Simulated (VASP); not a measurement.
# Al2Au (Fm-3m) in VASP: vibrations by perturbation theory with PBEsol

Aim: the vibrations by perturbation theory of Al2Au with PBEsol.

Program: VASP 6.6.1. These are calculated values, not measurements. Logs are shortened: lines on timing, memory, paths and dates and some standing lists are left out, and cuts for length are marked.

## Step 1: The cell of the first run

Symmetry: Fm-3m, No. 225, cubic system. Conventional cell: a = 5.971 Å, b = 5.971 Å, c = 5.971 Å, α = 90.00°, β = 90.00°, γ = 90.00°. Within 3.4 Å of Al (site symmetry -43m) lie 4 Au at 2.59 Å and 6 Al at 2.99 Å. Within 3.4 Å of Au (site symmetry m-3m) lie 8 Al at 2.59 Å.

## Step 2: Vibrations by perturbation theory, PBEsol

Contents of INCAR:

```
SYSTEM = Al2Au
PREC     = Accurate       ! precision mode
ENCUT    = 500            ! plane-wave cutoff, eV
EDIFF    = 1E-8           ! SCF threshold, eV
ISMEAR   = -1             ! smearing method
SIGMA    = 0.05           ! smearing width, eV
LREAL    = .False.        ! projectors in reciprocal space
LASPH    = .True.         ! aspherical terms in the spheres
NELM     = 120            ! most SCF steps
ALGO     = Normal         ! electronic algorithm
ISIF     = 2              ! what is computed and relaxed
LWAVE    = .False.        ! write WAVECAR
LCHARG   = .False.        ! write CHGCAR
GGA      = PS             ! functional
NBANDS   = 16             ! bands
IBRION   = 8              ! ionic algorithm
NSW      = 1              ! ionic steps
GGA_COMPAT= .False.
```

Contents of KPOINTS:

```
Automatic mesh
0
Gamma
  8 8 8
  0 0 0
```

Contents of POSCAR:

```
Al2Au
1.0
    0.0000000000      2.9855718398      2.9855718398
    2.9855718398      0.0000000000      2.9855718398
    2.9855718398      2.9855718398      0.0000000000
Al Au
2 1
Direct
    0.2500000000      0.2500000000      0.2500000000
    0.7500000000      0.7500000000      0.7500000000
    0.0000000000      0.0000000000      0.0000000000
```

Potentials or basis: VASP PAW PBE potentials, release 64 (Al, Au).

Command:

```sh
$ cat potpaw_PBE.64/Al/POTCAR potpaw_PBE.64/Au/POTCAR > POTCAR
$ mpirun -np 1 vasp_std > vasp.out
```

OUTCAR:

```text
SYSTEM = Al2Au
   PREC = Accurate
   ENCUT = 500
   EDIFF = 1E-8
   ISMEAR = -1
   LREAL = .False.
   LASPH = .True.
   NELM = 120
   ISIF = 2
   GGA = PS
   IBRION = 8
   NSW = 1

 ion  position               nearest neighbor table
   1  0.250  0.250  0.250-   3 2.59   3 2.59   3 2.59   3 2.59   2 2.99   2 2.99   2 2.99   2 2.99
                             2 2.99   2 2.99
   2  0.750  0.750  0.750-   3 2.59   3 2.59   3 2.59   3 2.59   1 2.99   1 2.99   1 2.99   1 2.99
                             1 2.99   1 2.99
   3  0.000  0.000  0.000-   2 2.59   2 2.59   2 2.59   1 2.59   1 2.59   1 2.59   2 2.59   1 2.59

  LATTYP: Found a face centered cubic cell.
 ALAT       =     5.9711436796

  Lattice vectors:

 A1 = (   0.0000000000,   2.9855718398,   2.9855718398)
 A2 = (   2.9855718398,   0.0000000000,   2.9855718398)
 A3 = (   2.9855718398,   2.9855718398,   0.0000000000)

Analysis of symmetry for initial positions (statically):
=====================================================================
 Subroutine PRICEL returns:
 Original cell was already a primitive cell.

 Routine SETGRP: Setting up the symmetry group for a
 face centered cubic supercell.

 Subroutine GETGRP returns: Found 48 space group operations
 (whereof 48 operations were pure point group operations)
 out of a pool of 48 trial point group operations.

The static configuration has the point symmetry O_h .

Analysis of symmetry for dynamics (positions and initial velocities):
=====================================================================
 Subroutine PRICEL returns:
 Original cell was already a primitive cell.

 Routine SETGRP: Setting up the symmetry group for a
 face centered cubic supercell.

 Subroutine GETGRP returns: Found 48 space group operations
 (whereof 48 operations were pure point group operations)
 out of a pool of 48 trial point group operations.

The dynamic configuration has the point symmetry O_h .

 Subroutine INISYM returns: Found 48 space group operations
 (whereof 48 operations are pure point group operations),
 and found     1 'primitive' translations

----------------------------------------------------------------------------------------

                                     Primitive cell

  volume of cell :      53.2246

  direct lattice vectors                    reciprocal lattice vectors
     0.000000000  2.985571840  2.985571840    -0.167472105  0.167472105  0.167472105
     2.985571840  0.000000000  2.985571840     0.167472105 -0.167472105  0.167472105
     2.985571840  2.985571840  0.000000000     0.167472105  0.167472105 -0.167472105

  length of vectors
     4.222236187  4.222236187  4.222236187     0.290070194  0.290070194  0.290070194

  position of ions in fractional coordinates (direct lattice)
     0.250000000  0.250000000  0.250000000
     0.750000000  0.750000000  0.750000000
     0.000000000  0.000000000  0.000000000

  ion indices of the primitive-cell ions
   primitive index   ion index
                 1           1
                 2           2
                 3           3

----------------------------------------------------------------------------------------

 KPOINTS: Automatic mesh

Automatic generation of k-mesh.
 Grid dimensions read from file:
 generate k-points for:    8    8    8
[... 90 lines left out ...]
   LHFCALC =     F    Hartree Fock is set to
   AEXX    =    0.0000 exact exchange contribution
   IVDW    =     0    specifies the selected vdW correction
   LEPSILON=     F    determine dielectric tensor
   LRPA    =     F    only Hartree local field effects (RPA)
 non-spin polarized calculation
  energy-cutoff  :      500.00
  volume of cell :       53.22
 maximum number of plane-waves:      1365
   NGX = 15   NGY = 15   NGZ = 15

--------------------------------------- Ionic step        1  -------------------------------------------

 number of electron      17.0000000 magnetization

 Free energy of the ion-electron system (eV)
  ---------------------------------------------------
  ext. energy  EPLUGINS =         0.00000000
  ---------------------------------------------------
  free energy    TOTEN  =       -13.48384003 eV

  energy without entropy =      -13.47585562  energy(sigma->0) =      -13.47984783

 E-fermi :   7.8619     XC(G=0): -10.7026

 val. band max:        7.7853518023   @ k =   0.3750   0.1250   0.0000
 cond. band min:       7.8632977964   @ k =  -0.1250   0.1250   0.0000
 fundamental gap:      0.0779459941
 Fermi energy:         7.8619488150

 k-point     1 :       0.0000    0.0000    0.0000
  band No.  band energies     occupation
      1      -2.8129      2.00000
      2       1.1685      2.00000
      3       1.1685      2.00000
      4       1.1685      2.00000
      5       2.1448      2.00000
      6       2.1448      2.00000
[... 433 lines left out ...]
      3       1.5194      2.00000
      4       1.6527      2.00000
      5       2.0687      2.00000
      6       2.3333      2.00000
[... 8 lines left out ...]
     15      15.5981      0.00000
     16      18.0433      0.00000

 [... further k-points ...]

------------------------ aborting loop because EDIFF is reached ----------------------------------------

  FORCE on cell =-STRESS in cart. coord.  units (eV):
  Direction    XX          YY          ZZ          XY          YZ          ZX
  --------------------------------------------------------------------------------------
  -------------------------------------------------------------------------------------
  Total        0.5268691      0.5268691      0.5268691     -0.0000000      0.0000000      0.0000000
  in kB       15.8599093     15.8599093     15.8599093     -0.0000000      0.0000000      0.0000000
  external PRESSURE =      15.8599093 kB  Pullay stress =       0.0000000 kB

 VOLUME and BASIS-vectors are now :
 -----------------------------------------------------------------------------
  energy-cutoff  :      500.00
  volume of cell :       53.22
      direct lattice vectors                 reciprocal lattice vectors
     0.000000000  2.985571840  2.985571840    -0.167472105  0.167472105  0.167472105
     2.985571840  0.000000000  2.985571840     0.167472105 -0.167472105  0.167472105
     2.985571840  2.985571840  0.000000000     0.167472105  0.167472105 -0.167472105

 POSITION                                       TOTAL-FORCE (eV/Angst)
 -----------------------------------------------------------------------------------
      1.49279      1.49279      1.49279        -0.000000      0.000000     -0.000000
      4.47836      4.47836      4.47836         0.000000      0.000000      0.000000
      0.00000      0.00000      0.00000        -0.000000     -0.000000     -0.000000
 -----------------------------------------------------------------------------------
    total drift:                                0.000000     -0.000000      0.000000

  FREE ENERGIE OF THE ION-ELECTRON SYSTEM (eV)
  ---------------------------------------------------
  free  energy   TOTEN  =       -13.4838400301 eV

  energy  without entropy=      -13.4758556215  energy(sigma->0) =      -13.47984783

[... ionic steps 2 to 9 ...]

--------------------------------------- Ionic step       10  -------------------------------------------

 Free energy of the ion-electron system (eV)
  ---------------------------------------------------
  ---------------------------------------------------
  free energy    TOTEN  =        -0.28666189 eV

  energy without entropy =       -0.28666189

------------------------ aborting loop because EDIFF is reached ----------------------------------------

 INTERNAL STRAIN TENSOR  FOR ION    3  DIRECTION 1   (eV/Angst):
 -----------------------------------------------------------------------------
     0.08528 -0.00000  0.00000
    -0.00000 -0.04130 -0.00000
     0.00000 -0.00000 -0.04130

 INTERNAL STRAIN TENSOR FOR ION    3 for displacements in x,y,z  (eV/Angst):
          X           Y           Z          XY          YZ          ZX
  --------------------------------------------------------------------------------
  x     0.00000     0.00000     0.00000     0.00000     0.00000     0.00000
  y     0.00000     0.00000     0.00000     0.00000     0.00000     0.00000
  z     0.00000     0.00000     0.00000     0.00000     0.00000     0.00000

 SECOND DERIVATIVES (NOT SYMMETRIZED)
 ------------------------------------
               1X          1Y          1Z          2X          2Y          2Z          3X          3Y          3Z
  1X    -5.626479    0.000000    0.000000    1.256964    0.000000    0.000000    4.369515    0.000000    0.000000
  1Y     0.000000   -5.626479    0.000000    0.000000    1.256964   -0.000000    0.000000    4.369515    0.000000
  1Z     0.000000    0.000000   -5.626479    0.000000   -0.000000    1.256964    0.000000    0.000000    4.369515
  2X     1.256964    0.000000    0.000000   -5.626479    0.000000    0.000000    4.369515    0.000000    0.000000
  2Y     0.000000    1.256964   -0.000000    0.000000   -5.626479    0.000000    0.000000    4.369515    0.000000
  2Z     0.000000   -0.000000    1.256964    0.000000    0.000000   -5.626479    0.000000    0.000000    4.369515
  3X     4.330825    0.000000    0.000000    4.330825    0.000000    0.000000   -8.661650    0.000000    0.000000
  3Y     0.000000    4.330825    0.000000    0.000000    4.330825    0.000000    0.000000   -8.661650    0.000000
  3Z     0.000000    0.000000    4.330825    0.000000    0.000000    4.330825    0.000000    0.000000   -8.661650

 Eigenvectors and eigenvalues of the dynamical matrix
 ----------------------------------------------------

   1 f  =    7.896317 THz    49.614021 2PiTHz  263.392771 cm-1    32.656527 meV
             X         Y         Z           dx          dy          dz
      1.492786  1.492786  1.492786    -0.141464   -0.402538   -0.563871
      4.478358  4.478358  4.478358     0.141464    0.402538    0.563871
      0.000000  0.000000  0.000000    -0.000000   -0.000000    0.000000
[... 43 lines left out ...]
   9 f/i=    0.012929 THz     0.081234 2PiTHz    0.431259 cm-1     0.053469 meV
             X         Y         Z           dx          dy          dz
      1.492786  1.492786  1.492786     0.033579    0.085044    0.313715
      4.478358  4.478358  4.478358     0.033579    0.085044    0.313715
      0.000000  0.000000  0.000000     0.091131    0.230801    0.851394

--------------------------------------------------------------------------------------------------------

 ELASTIC MODULI CONTR FROM IONIC RELAXATION (kBar)
 Direction    XX          YY          ZZ          XY          YZ          ZX
 --------------------------------------------------------------------------------
 XX          -0.0000     -0.0000      0.0000     -0.0000      0.0000     -0.0000
 YY          -0.0000     -0.0000      0.0000     -0.0000      0.0000     -0.0000
 ZZ           0.0000      0.0000     -0.0000      0.0000     -0.0000      0.0000
 XY          -0.0000     -0.0000      0.0000   -442.5597      0.0000     -0.0000
 YZ           0.0000      0.0000     -0.0000      0.0000   -442.5597      0.0000
 ZX          -0.0000     -0.0000      0.0000     -0.0000      0.0000   -442.5597
 --------------------------------------------------------------------------------
```

It took 3 min on 1 thread of Intel Xeon 8481C, shared host; peak memory 0.32 GiB.

What came out:

```yaml
Highest_phonon_frequency_at_Γ: 263 cm⁻¹
```

Phonon frequencies in cm⁻¹ (negative: imaginary):
| q point | frequencies |
| --- | --- |
| (0.000, 0.000, 0.000) | 0 0 0 237 237 237 263 263 263 |

Caveat: the cell stands under pressure or tension, which shifts response properties; the PAW data sets were made with another functional, which shifts forces and pressure a little; spin-orbit coupling is left out, which moves the levels of the heavy elements.
